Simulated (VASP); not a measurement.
# B2Te (P4/mmm) in VASP: single point with PBE

Aim: the single point of B2Te with PBE.

All numbers are computed with VASP 6.6.1; they aren't measurements. Logs are shortened: lines on timing, memory, paths and dates and some standing lists are left out, and cuts for length are marked.

## 1. The cell of the first run

It takes space group P4/mmm (No. 123, tetragonal). The conventional cell has a = 4.653 Å, b = 4.653 Å, c = 2.749 Å, α = 90.00°, β = 90.00°, γ = 90.00°. B (site symmetry mmm) has 2 Te at 2.33 Å and 2 B at 2.75 Å within 3.1 Å. Te (site symmetry 4/mmm) has 4 B at 2.33 Å and 2 Te at 2.75 Å within 3.1 Å.

## 2. Single point, PBE

File INCAR:

```
SYSTEM = B2Te
  PREC = Accurate
  ENCUT = 500
  EDIFF = 1E-6
  ISMEAR = 0
  SIGMA = 0.1
  LREAL = .False.
  LASPH = .True.
  NELM = 120
  ALGO = Normal
  ISIF = 2
  LWAVE = .False.
  LCHARG = .False.
  GGA = PE
  NBANDS = 13
  GGA_COMPAT = .False.
```

File KPOINTS:

```
regular mesh
0
Gamma
  10 10 16
  0 0 0
```

File POSCAR:

```
B2Te
1.0
    4.6527072311      0.0000000000      0.0000000000
    0.0000000000      4.6527072311      0.0000000000
    0.0000000000      0.0000000000      2.7492416737
B Te
2 1
Direct
    0.0000000000      0.5000000000      0.0000000000
    0.5000000000      0.0000000000      0.0000000000
    0.0000000000      0.0000000000      0.0000000000
```

Potentials or basis: VASP PAW PBE potentials, release 64 (B, Te).

Launch:

```console
> cat potpaw_PBE.64/B/POTCAR potpaw_PBE.64/Te/POTCAR > POTCAR
> mpirun -np 1 vasp_std > vasp.out
```

OUTCAR:

```text
SYSTEM = B2Te
   PREC = Accurate
   ENCUT = 500
   EDIFF = 1E-6
   ISMEAR = 0
   LREAL = .False.
   LASPH = .True.
   NELM = 120
   ISIF = 2
   GGA = PE

 ion  position               nearest neighbor table
   1  0.000  0.500  0.000-   3 2.33   3 2.33
   2  0.500  0.000  0.000-   3 2.33   3 2.33
   3  0.000  0.000  0.000-   1 2.33   2 2.33   1 2.33   2 2.33

  LATTYP: Found a simple tetragonal cell.
 ALAT       =     4.6527072311
 C/A-ratio  =     0.5908907518

  Lattice vectors:

 A1 = (   4.6527072311,   0.0000000000,   0.0000000000)
 A2 = (   0.0000000000,   4.6527072311,   0.0000000000)
 A3 = (   0.0000000000,   0.0000000000,   2.7492416737)

Analysis of symmetry for initial positions (statically):
=====================================================================
 Subroutine PRICEL returns:
 Original cell was already a primitive cell.

 Routine SETGRP: Setting up the symmetry group for a
 simple tetragonal supercell.

 Subroutine GETGRP returns: Found 16 space group operations
 (whereof 16 operations were pure point group operations)
 out of a pool of 16 trial point group operations.

The static configuration has the point symmetry D_4h.

Analysis of symmetry for dynamics (positions and initial velocities):
=====================================================================
 Subroutine PRICEL returns:
 Original cell was already a primitive cell.

 Routine SETGRP: Setting up the symmetry group for a
 simple tetragonal supercell.

 Subroutine GETGRP returns: Found 16 space group operations
 (whereof 16 operations were pure point group operations)
 out of a pool of 16 trial point group operations.

The dynamic configuration has the point symmetry D_4h.

 Subroutine INISYM returns: Found 16 space group operations
 (whereof 16 operations are pure point group operations),
 and found     1 'primitive' translations

----------------------------------------------------------------------------------------

                                     Primitive cell

  volume of cell :      59.5147

  direct lattice vectors                    reciprocal lattice vectors
     4.652707231  0.000000000  0.000000000     0.214928632  0.000000000  0.000000000
     0.000000000  4.652707231  0.000000000     0.000000000  0.214928632  0.000000000
     0.000000000  0.000000000  2.749241674     0.000000000  0.000000000  0.363736666

  length of vectors
     4.652707231  4.652707231  2.749241674     0.214928632  0.214928632  0.363736666

  position of ions in fractional coordinates (direct lattice)
     0.000000000  0.500000000  0.000000000
     0.500000000  0.000000000  0.000000000
     0.000000000  0.000000000  0.000000000

  ion indices of the primitive-cell ions
   primitive index   ion index
                 1           1
                 2           2
                 3           3

----------------------------------------------------------------------------------------

 KPOINTS: regular mesh

Automatic generation of k-mesh.
 Grid dimensions read from file:
 generate k-points for:   10   10   16

 Generating k-lattice:

  Cartesian coordinates                     Fractional coordinates (reciprocal lattice)
     0.021492863  0.000000000  0.000000000     0.100000000  0.000000000  0.000000000
     0.000000000  0.021492863  0.000000000     0.000000000  0.100000000  0.000000000
     0.000000000  0.000000000  0.022733542     0.000000000  0.000000000  0.062500000

  Length of vectors
     0.021492863  0.021492863  0.022733542

  Shift w.r.t. Gamma in fractional coordinates (k-lattice)
     0.000000000  0.000000000  0.000000000

 Subroutine IBZKPT returns following result:
 ===========================================

 Found    189 irreducible k-points:

 Following reciprocal coordinates:
            Coordinates               Weight
  0.000000  0.000000  0.000000      1.000000
  0.100000  0.000000  0.000000      4.000000
  0.200000  0.000000  0.000000      4.000000
  0.300000  0.000000  0.000000      4.000000
  0.400000  0.000000  0.000000      4.000000
  0.500000  0.000000  0.000000      2.000000
[... 16 lines left out ...]
  0.100000  0.000000  0.062500      8.000000
  0.200000  0.000000  0.062500      8.000000
 [... further k-points ...]
   k-points           NKPTS =    189   k-points in BZ     NKDIM =    189   number of bands    NBANDS=     13
   number of dos      NEDOS =    301   number of ions     NIONS =      3
   total plane-waves  NPLWV =  25920
   dimension x,y,z NGX =    36 NGY =   36 NGZ =   20
   dimension x,y,z NGXF=    72 NGYF=   72 NGZF=   40
   ions per type =               2   1
   NGX,Y,Z   is equivalent  to a cutoff of  12.86, 12.86, 12.09 a.u.
   NGXF,Y,Z  is equivalent  to a cutoff of  25.73, 25.73, 24.19 a.u.
 SYSTEM =  B2Te
   PREC   = accura    normal or accurate (medium, high low for compatibility)
   ISTART =      0    job   : 0-new  1-cont  2-samecut
   ICHARG =      2    charge: 1-file 2-atom 10-const
   ISPIN  =      1    spin polarized calculation?
   LNONCOLLINEAR =      F non collinear calculations
   LSORBIT =      F    spin-orbit coupling
   LASPH  =      T    aspherical Exc in radial PAW
   ENCUT  =  500.0 eV  36.75 Ry    6.06 a.u.   8.48  8.48  5.01*2*pi/ulx,y,z
   NELM   =    120;   NELMIN=  2; NELMDL= -5     # of ELM steps
   EDIFF  = 0.1E-05   stopping-criterion for ELM
   LREAL  =      F    real-space projection
   EDIFFG = 0.1E-04   stopping-criterion for IOM
   NSW    =      0    number of steps for IOM
   IBRION =     -1    ionic relax: 0-MD 1-quasi-New 2-CG
   NFREE  =      0    steps in history (QN), initial steepest desc. (CG)
   ISIF   =      2    stress and relaxation
   ISYM   =      2    0-nonsym 1-usesym 2-fastsym
   POTIM  = 0.5000    time-step for ionic-motion
   TEBEG  =    0.0;   TEEND  =   0.0 temperature during run
   PSTRESS=    0.0 pullay stress
   NELECT =      12.0000    total number of electrons
   NUPDOWN=      -1.0000    fix difference up-down
   EMIN   =  10.00;   EMAX   =-10.00  energy-range for DOS
   EFERMI =   0.00;   METHOD = LEGACY
   ISMEAR =     0;   SIGMA  =   0.10  broadening in eV -4-tet -1-fermi 0-gaus
   EFERMI_NEDOS =   21; number of points for ismear=-14 and -15
   IALGO  =     38    algorithm
   IMIX   =      4    mixing-type and parameters
     AMIX     =   0.40;   BMIX     =  1.00
     AMIX_MAG =   1.60;   BMIX_MAG =  1.00
  volume/ion in A,a.u.               =      19.84       133.88
  Fermi-wavevector in a.u.,A,eV,Ry     =   0.959976  1.814092 12.538507  0.921554
  Thomas-Fermi vector in A             =   2.089220
   LORBIT       =      0    0 simple, 1 ext, 2 COOP (PROOUT), +10 PAW based schemes
   GGA     = PE    functional components
   LHFCALC =     F    Hartree Fock is set to
   AEXX    =    0.0000 exact exchange contribution
   IVDW    =     0    specifies the selected vdW correction
   LEPSILON=     F    determine dielectric tensor
   LRPA    =     F    only Hartree local field effects (RPA)
 non-spin polarized calculation
 Gauss-broadening in eV      SIGMA  =   0.10
  energy-cutoff  :      500.00
  volume of cell :       59.51
 maximum number of plane-waves:      1538
 NGX is ok and might be reduce to    36

 number of electron      11.9999998 magnetization

 Free energy of the ion-electron system (eV)
  ---------------------------------------------------
  ext. energy  EPLUGINS =         0.00000000
  ---------------------------------------------------
  free energy    TOTEN  =        -9.20408667 eV

  energy without entropy =       -9.19367494  energy(sigma->0) =       -9.19888080

 E-fermi :   4.4770     XC(G=0):  -9.1598

 val. band max:        4.4740050749   @ k =   0.3000   0.2000   0.3750
 cond. band min:       4.4838636056   @ k =   0.4000   0.2000   0.3125
 fundamental gap:      0.0098585307
 Fermi energy:         4.4769811009

 k-point     1 :       0.0000    0.0000    0.0000
  band No.  band energies     occupation
      1     -10.5165      2.00000
      2      -2.0053      2.00000
      3      -2.0053      2.00000
      4      -1.2699      2.00000
      5      -0.0471      2.00000
      6       5.5326      0.00000
      7       5.5326      0.00000
      8       7.5009      0.00000
      9      10.0077      0.00000
     10      10.5386      0.00000
     11      11.1868      0.00000
     12      12.9881      0.00000
     13      13.1334      0.00000

 k-point     2 :       0.1000    0.0000    0.0000
  band No.  band energies     occupation
      1     -10.4957      2.00000
      2      -2.6172      2.00000
      3      -1.9851      2.00000
      4      -0.9358      2.00000
      5       0.4039      2.00000
      6       5.3701      0.00000
      7       5.4381      0.00000
      8       7.5475      0.00000
      9       9.9859      0.00000
     10      10.7987      0.00000
     11      11.3164      0.00000
     12      12.6915      0.00000
     13      12.8612      0.00000

 k-point     3 :       0.2000    0.0000    0.0000
  band No.  band energies     occupation
      1     -10.4394      2.00000
      2      -3.4135      2.00000
      3      -1.9307      2.00000
      4      -0.7568      2.00000
      5       1.5367      2.00000
      6       4.9925      0.00000
      7       5.2110      0.00000
      8       7.6798      0.00000
      9       9.9168      0.00000
     10      11.0775      0.00000
     11      11.4310      0.00000
     12      12.3014      0.00000
     13      12.5748      0.00000
[... 305 lines left out ...]
 k-point    23 :       0.1000    0.0000    0.0625
  band No.  band energies     occupation
      1     -10.4216      2.00000
      2      -2.5559      2.00000
      3      -1.9239      2.00000
      4      -0.8793      2.00000
      5       0.4619      2.00000
      6       5.4180      0.00000
      7       5.4858      0.00000
      8       6.8717      0.00000
      9       9.7045      0.00000
     10      10.8605      0.00000
     11      11.3478      0.00000
     12      12.3149      0.00000
     13      12.8201      0.00000

 k-point    24 :       0.2000    0.0000    0.0625
  band No.  band energies     occupation
      1     -10.3652      2.00000
      2      -3.3512      2.00000
      3      -1.8696      2.00000
      4      -0.6999      2.00000
      5       1.5903      2.00000
      6       5.0430      0.00000
      7       5.2606      0.00000
      8       6.9975      0.00000
      9       9.6159      0.00000
     10      11.0751      0.00000
     11      11.4821      0.00000
     12      12.2001      0.00000
     13      12.3590      0.00000

 [... further k-points ...]

------------------------ aborting loop because EDIFF is reached ----------------------------------------

  FORCE on cell =-STRESS in cart. coord.  units (eV):
  Direction    XX          YY          ZZ          XY          YZ          ZX
  --------------------------------------------------------------------------------------
  -------------------------------------------------------------------------------------
  Total        0.0686417      0.0686417      0.0133779      0.0000000      0.0000000     -0.0000000
  in kB        1.8478829      1.8478829      0.3601418      0.0000000      0.0000000     -0.0000000
  external PRESSURE =       1.3519692 kB  Pullay stress =       0.0000000 kB

 VOLUME and BASIS-vectors are now :
 -----------------------------------------------------------------------------
  energy-cutoff  :      500.00
  volume of cell :       59.51
      direct lattice vectors                 reciprocal lattice vectors
     4.652707231  0.000000000  0.000000000     0.214928632  0.000000000  0.000000000
     0.000000000  4.652707231  0.000000000     0.000000000  0.214928632  0.000000000
     0.000000000  0.000000000  2.749241674     0.000000000  0.000000000  0.363736666

 POSITION                                       TOTAL-FORCE (eV/Angst)
 -----------------------------------------------------------------------------------
      0.00000      2.32635      0.00000         0.000000      0.000000      0.000000
      2.32635      0.00000      0.00000         0.000000      0.000000      0.000000
      0.00000      0.00000      0.00000         0.000000      0.000000      0.000000
 -----------------------------------------------------------------------------------
    total drift:                                0.000000      0.000000     -0.000000

  FREE ENERGIE OF THE ION-ELECTRON SYSTEM (eV)
  ---------------------------------------------------
  free  energy   TOTEN  =        -9.2040866672 eV

  energy  without entropy=       -9.1936749419  energy(sigma->0) =       -9.19888080
```

Run time: 75 s. Hardware: 1 thread of Intel Xeon 8481C, shared host; peak memory 0.27 GiB.

What came out:

```
Free energy            : -9.2041 eV
Pressure               : 0.1 GPa
Band gap on the k mesh : zero (bands 6 and 7 overlap by 3.28 eV)
```

Caveat: spin-orbit coupling is left out, which moves the levels of the heavy elements.
